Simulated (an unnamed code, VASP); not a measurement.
## One calculation of Sr2Ti3O8, two programs

```xyz
26
Lattice="5.5043 0.0000 0.0000 0.0344 5.5042 0.0000 0.0000 0.0000 23.1424" Properties=species:S:1:pos:R:3 pbc="T T T"
O     4.1369    1.3761    7.5000
O     1.3847    1.3761    7.6912
O     4.1541    4.1282    7.6912
O     1.4019    4.1282    7.8825
O     2.9042    2.6165    9.6312
O     5.3695    0.1357    9.6312
O     1.4019    4.1282   11.3800
O     4.1541    4.1282   11.5712
O     1.3847    1.3761   11.5712
O     4.1369    1.3761   11.7625
O     0.1693    5.3686   13.5112
O     2.6346    2.8878   13.5112
O     4.1369    1.3761   15.2599
O     1.3847    1.3761   15.4512
O     4.1541    4.1282   15.4512
O     1.4019    4.1282   15.6424
Ti    2.7694    2.7521    7.6912
Ti    0.0000    0.0000    7.6912
Ti    0.0000    0.0000   11.5712
Ti    2.7694    2.7521   11.5712
Ti    2.7694    2.7521   15.4512
Ti    0.0000    0.0000   15.4512
Sr    0.0172    2.7521    9.6312
Sr    2.7522    0.0000    9.6312
Sr    2.7522    0.0000   13.5112
Sr    0.0172    2.7521   13.5112
```

Alike in both runs: task single point; functional PBEsol; k mesh 2 × 2 × 1; occupations gaussian, width 0.05 eV; no spin polarisation.

|  | VASP | unnamed code |
| --- | --- | --- |
| version | VASP 6.6.1 | unnamed code |
| potentials or method | VASP PAW PBE potentials, release 64 (O, Ti_sv, Sr_sv) | scalar-relativistic, plane waves, PAW |
| plane-wave cutoff (eV) | 520 | 420 |
| valence electrons in the cell | 208 | 208 |

|  | VASP | unnamed code | unnamed code less VASP |
| --- | --- | --- | --- |
| gap on the k mesh at the Fermi level (eV) | 0.93 | 0.96 | +0.032 |
| least direct gap on the mesh (eV) | 0.93 | 0.96 | +0.032 |
| rms of the force components (eV/Å) | 0.560 | 0.568 | +0.0073 |

VASP's potentials were made for PBE, not for PBEsol. The functional is the same, so the differences come from potentials, cutoffs and numerics.

The k mesh is coarse, so the values compare programs but aren't converged.

Time and hardware:

- unnamed code: 4.1 s of wall time on 4 threads of an Intel Xeon 6975P-C (Granite Rapids), started by `dft run input.yaml --threads 4 --pin off --max-ram 10240MiB --backend cpu --events-out ev --progress --plain --runs-dir out`.

Each run was timed once on a host shared with other jobs, which can slow it. A time includes anything else that the run computed. The unnamed code was a development build.
